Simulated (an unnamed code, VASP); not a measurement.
## YCl in VASP and in the unnamed code

INCAR

```
ALGO = Normal
EDIFF = 1E-6
ENCUT = 520
GGA = PS
ISIF = 2
ISMEAR = -1
LASPH = True
LCHARG = True
LELF = True
LREAL = False
LVHAR = True
LWAVE = False
NBANDS = 26
NELM = 60
PREC = Accurate
SIGMA = 0.02
```

File KPOINTS:

```
k-points
0
Gamma
  8 8 8
```

File POSCAR:

```
YCl
1.0
    1.8378510882      1.0610838204      8.9877025475
   -1.8378510882      1.0610838204      8.9877025475
    0.0000000000     -2.1221676409      8.9877025475
Y Cl
2 2
Direct
    0.2168300000      0.2168300000      0.2168300000
    0.7831700000      0.7831700000      0.7831700000
    0.3883000000      0.3883000000      0.3883000000
    0.6117000000      0.6117000000      0.6117000000
```

Input for the unnamed code:

```yaml
crystal:
  lattice:
    - [1.8378510882, 1.0610838204, 8.9877025475]
    - [-1.8378510882, 1.0610838204, 8.9877025475]
    - [0.0, -2.1221676409, 8.9877025475]
  atoms:
    - { symbol: "Y", position: [0.21683, 0.21683, 0.21683] }
    - { symbol: "Y", position: [0.78317, 0.78317, 0.78317] }
    - { symbol: Cl, position: [0.3883, 0.3883, 0.3883] }
    - { symbol: Cl, position: [0.6117, 0.6117, 0.6117] }
kpoints:
  mp_grid: { grid: [8, 8, 8] }
  band_path:
    path:
      - [0.0, 0.0, 0.0]
      - [0.5, 0.5, 0.5]
      - [0.8240413003, 0.1759586997, 0.5]
      - [0.5, -0.1759586997, 0.1759586997]
      - [0.5, 0.0, 0.0]
      - [0.0, 0.0, 0.0]
      - [0.3379793498, -0.3379793498, 0.0]
      - [0.6620206502, 0.0, 0.3379793498]
      - [0.5, 0.0, 0.5]
    npoints: 5
scf:
  occupations: { method: fermi_dirac, width: 0.02 }
hamiltonian:
  xc: pbesol
  pseudopotentials: { kind: all_electron, lapw: { basis_error: 0.001 } }
output:
  forces: true
  stress: true
  eigenvalues: true
```

Alike in both runs: task single point; functional PBEsol; k mesh 8 × 8 × 8; occupations fermi-dirac, width 0.02 eV; no spin polarisation.

```csv
,VASP,unnamed code
version,VASP 6.6.1,unnamed code
potentials or method,"VASP PAW PBE potentials, release 64 (Y_sv, Cl), cutoff 520 eV","all-electron LAPW, scalar-relativistic"
```

VASP gave:

| Quantity | Value |
| --- | --- |
| pressure (GPa) | 2.4 |
| traceless stress, the component that is largest in VASP (GPa) | 2.04 |
| rms of the force components (eV/Å) | 0.185 |

Problem. What did the unnamed code give for the same quantities?

Solution. Pressure (GPa): 2.4; traceless stress, the component that is largest in VASP (GPa): 1.98; rms of the force components (eV/Å): 0.181.

VASP's potentials were made for PBE, not for PBEsol. Atom by atom the forces differ by 0.007 eV/Å (rms over components). The unnamed code ran all-electron here, and VASP with PAW potentials.

Run times:

|  | VASP | unnamed code |
| --- | --- | --- |
| wall time | not given | 92 s |
| run on | 1 core | 1 thread |
| processor | Intel Xeon Platinum 8259CL (Skylake/Cascade Lake) | Arm Neoverse V2 |
| launch command | `mpirun -np 1 vasp_std > vasp.out` | `dft run input.yaml --threads 1 --pin off --max-ram 4096MiB --backend cpu --events-out ev --progress --plain --runs-dir out` |

Each time is that of a single run on a host shared with other jobs, which can slow it. A run may also have computed things that aren't shown. The unnamed code was a development build. These times show the scale of the cost.
